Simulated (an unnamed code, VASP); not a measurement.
Ta5N in VASP and in the unnamed code

```
CELL_PARAMETERS angstrom
3.10000 0.00000 0.00000
0.00000 3.10000 0.00000
0.00000 0.00000 18.60000
ATOMIC_POSITIONS crystal
Ta 0.00000 0.50000 0.73900
Ta 0.50000 0.00000 0.64400
Ta 0.00000 0.50000 0.54800
Ta 0.00000 0.50000 0.94500
Ta 0.00000 0.50000 0.16500
Ta 0.50000 0.00000 0.05500
Ta 0.50000 0.00000 0.83500
Ta 0.50000 0.00000 0.26100
Ta 0.00000 0.50000 0.35600
Ta 0.50000 0.00000 0.45200
N 0.00000 0.50000 0.05500
N 0.50000 0.00000 0.94500
```

Alike in both runs: task relaxation of cell and atoms; functional PBE; k mesh 5 × 5 × 1; occupations gaussian, width 0.2 eV; no spin polarisation.

```csv
,VASP,unnamed code
version,VASP 6.6.1,unnamed code
potentials or method,"VASP PAW PBE potentials, release 64 (Ta_pv, N)","scalar-relativistic, plane waves, PAW"
plane-wave cutoff (eV),600,420
valence electrons in the cell,120,140
```

```csv
,VASP,unnamed code,unnamed code less VASP
"gap on the k mesh at the Fermi level, each at its own relaxed structure (eV)",none,none,-
relaxed volume (Å³/atom),15.75,15.76,+0.012
relaxed length of the cell vector where the two differ most in proportion (Å),18.467,18.421,-0.0457
```

A gap of «none» marks a metal or a gap that the smearing closes. VASP's potentials hold 120 valence electrons a cell and the unnamed code's 140, so a difference there can come from the potentials and not from the codes.

The k mesh is coarse, so the values compare programs but aren't converged. Neither program's run includes spin-orbit coupling.

Run times:

|  | VASP | unnamed code |
| --- | --- | --- |
| wall time | not given | 38 s |
| run on | 1 core | 1 thread |
| processor | Intel Xeon 6975P-C (Granite Rapids) | Intel Xeon Platinum 8488C (Sapphire Rapids) |
| launch command | `mpirun -np 1 vasp_std > vasp.out` | `dft run input.yaml --threads 1 --pin off --max-ram 2560MiB --backend cpu --events-out ev --progress --plain --runs-dir out` |

Each time is that of a single run on a shared host, so it is rough. The unnamed code's time covers its whole relaxation, of 8 steps. The unnamed code was a development build. These times show the scale of the cost.
